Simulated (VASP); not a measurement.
A run of VASP 6.6.1 is set up as follows.

Contents of INCAR:

```
ALGO = Normal ; EDIFF = 1E-6
ENCUT = 520 ; GGA = PE
ISIF = 2 ; ISMEAR = 0
LASPH = True ; LCHARG = False
LREAL = False ; LWAVE = False
NBANDS = 39 ; NELM = 80
PREC = Accurate ; SIGMA = 0.1
```

File KPOINTS:

```
k-points
0
Gamma
  6 6 4
```

File POSCAR:

```
Zr3Se4
1.0
    5.0213510000      0.0000000000      0.0000000000
   -2.5106755000      4.3486175300      0.0000000000
    0.0000000000      0.0000000000      7.1641752200
Zr Se
3 4
Direct
    0.0000000000      0.0000000000      0.0000000000
    0.3333333300      0.6666666700      0.0000000000
    0.3333333300      0.6666666700      0.5000000000
    0.6666666700      0.3333333300      0.8450222700
    0.6666666700      0.3333333300      0.1549777300
    0.3333333300      0.6666666700      0.2467730200
    0.3333333300      0.6666666700      0.7532269800
```

Potentials or basis: VASP PAW PBE potentials, release 64 (Zr_sv, Se).

Launch:

```bash
$ cat potpaw_PBE.64/Zr_sv/POTCAR potpaw_PBE.64/Se/POTCAR > POTCAR
$ mpirun -np 1 vasp_std > vasp.out
```

Estimate the pressure.

85.6 GPa.

Estimate the largest force.

4.742 eV/Å.

Predict the band gap on the k mesh.

zero (band 30 reaches 7.39 eV, above the bottom of band 31 at 6.82 eV).

Stress tensor (GPa, compression positive):
```
  7.21   0.00   0.00
  0.00   7.21   0.00
  0.00   0.00 242.43
```

Caveat: forces of over 1 eV/Å act on the atoms, so gaps and moduli don't describe the material at rest.

Run time: the PBE single point behind this (7 atoms in its input) took 2.7 min on one MPI rank of Intel Xeon 6975P-C. The host was shared with other jobs.
